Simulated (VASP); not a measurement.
CsH, 4 atoms in the cell. The structure is hexagonal, space group P6_3/mmc (No. 194). The conventional cell has a = 4.368 Å, b = 4.368 Å, c = 7.849 Å, α = 90.00°, β = 90.00°, γ = 120.00°. Within 4.2 Å of Cs (site symmetry -3m) lie 6 H at 3.20 Å and 2 Cs at 3.92 Å. Within 4.2 Å of H (site symmetry -6m2) lie 6 Cs at 3.20 Å. 

* Program: VASP 6.6.1
* Task: single point
* Functional: PBE
* Potentials or basis: VASP PAW PBE potentials, release 64 (Cs_sv, H)
* Cutoff: 500 eV
* k mesh: 6 × 6 × 4
* Occupations: gaussian, width 0.01 eV
* Spin: no spin polarisation
* Dipole correction: no
* Further INCAR settings: ALGO = Normal; EDIFF = 1e-06; NBANDS = 18

Potentials or basis: VASP PAW PBE potentials, release 64 (Cs_sv, H).

Run with:

```bash
$ cat potpaw_PBE.64/Cs_sv/POTCAR potpaw_PBE.64/H/POTCAR > POTCAR
$ mpirun -np 1 vasp_std > vasp.out
```

Hardware: 1 thread of Intel Xeon 8481C (shared host).

Task: Estimate the wall time of this run.

Result: Run time: 32 s on 1 thread of Intel Xeon 8481C, on a shared host, peak memory 0.24 GiB. Counts: scf iterations 14, k points 21.
